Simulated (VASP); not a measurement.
Input of a VASP 6.6.1 run:

Contents of INCAR:

```
ALGO = Normal
EDIFF = 1E-6
ENCUT = 520
GGA = PE
GGA_COMPAT = F
ISIF = 2
ISMEAR = 0
LASPH = T
LCHARG = F
LREAL = F
LWAVE = F
NBANDS = 106
NELECT = 180.0
NELM = 120
PREC = Accurate
SIGMA = 0.01
```

Contents of KPOINTS:

```
Automatic mesh
0
Gamma
  1 1 1
  0.25 0.25 0.25
```

File POSCAR:

```
Hf7CuO16
1.0
   -0.8929106200      5.2124939800      5.2775973300
    4.2687115500      0.0000000000      5.2725637200
    5.1616221700      5.2124939800     -0.0050336100
Hf Cu O
7 1 16
Direct
    0.4423052825      0.2630093832      0.0174420752
    0.9311071413      0.7693296466      0.5128442163
    0.0176242555      0.7724245931      0.9409354876
    0.5024448702      0.2896855556      0.4585194918
    0.0546306024      0.2324542855      0.4924229628
    0.5512890359      0.7300069410      0.9780433714
    0.9855781162      0.2205747498      0.0578133012
    0.5508163895      0.7677743095      0.4435596348
    0.0964315440      0.8616573413      0.6168583539
    0.6526554863      0.3294675485      0.0855668578
    0.0980180750      0.4119426128      0.1406756360
    0.6164176950      0.9306507872      0.6533751192
    0.3445242219      0.6480883820      0.9324618761
    0.8624055196      0.1633519551      0.3861473851
    0.3876248198      0.1129544988      0.3651356460
    0.8975936979      0.5759885211      0.8670262085
    0.2985651260      0.0155043463      0.0663232635
    0.8117799338      0.5218423719      0.5483407863
    0.0584962671      0.1164664255      0.8040057175
    0.5614941842      0.5948215144      0.2827859108
    0.1923714456      0.4795686084      0.4616748852
    0.6992681252      0.9648585770      0.9681033300
    0.4286478062      0.3533655471      0.7235859159
    0.9531275021      0.8775478277      0.1970054819
```

Potentials or basis: VASP PAW PBE potentials, release 64 (Hf_pv, Cu, O).

Run with:

```console
$ cat potpaw_PBE.64/Hf_pv/POTCAR potpaw_PBE.64/Cu/POTCAR potpaw_PBE.64/O/POTCAR > POTCAR
$ mpirun -np 1 vasp_std > vasp.out
```

Task: Predict the largest force.

Result: 0.253 eV/Å.

Forces in eV/Å, atoms in the order of the input:
```
Hf  -0.040  0.010  0.063
Hf  -0.089 -0.021 -0.020
Hf  -0.061 -0.049  0.120
Hf   0.013  0.022  0.088
Hf   0.128  0.064  0.128
Hf  -0.043  0.200  0.060
Hf   0.001 -0.010 -0.084
Cu   0.010  0.064  0.146
O    0.116 -0.066 -0.085
O   -0.137 -0.065 -0.015
O   -0.090 -0.010  0.022
O   -0.027  0.009 -0.081
O    0.147  0.059 -0.038
O   -0.048 -0.006  0.056
O    0.023 -0.135 -0.013
O    0.092 -0.003 -0.035
O    0.050  0.003  0.054
O   -0.057  0.106 -0.005
O    0.071 -0.121 -0.036
O   -0.026 -0.219 -0.123
O   -0.017 -0.030 -0.068
O    0.007 -0.052 -0.034
O   -0.019  0.128 -0.092
O   -0.005  0.121 -0.008
```

Caveat: the k points lie up to 0.55 Å⁻¹ apart; the cell carries a net charge on a neutralising background, which shifts energy and pressure.

The PBE single point behind this (24 atoms in its input) took 5.9 min of wall time on one MPI rank of Intel Xeon (Emerald Rapids). The host was shared with other jobs.
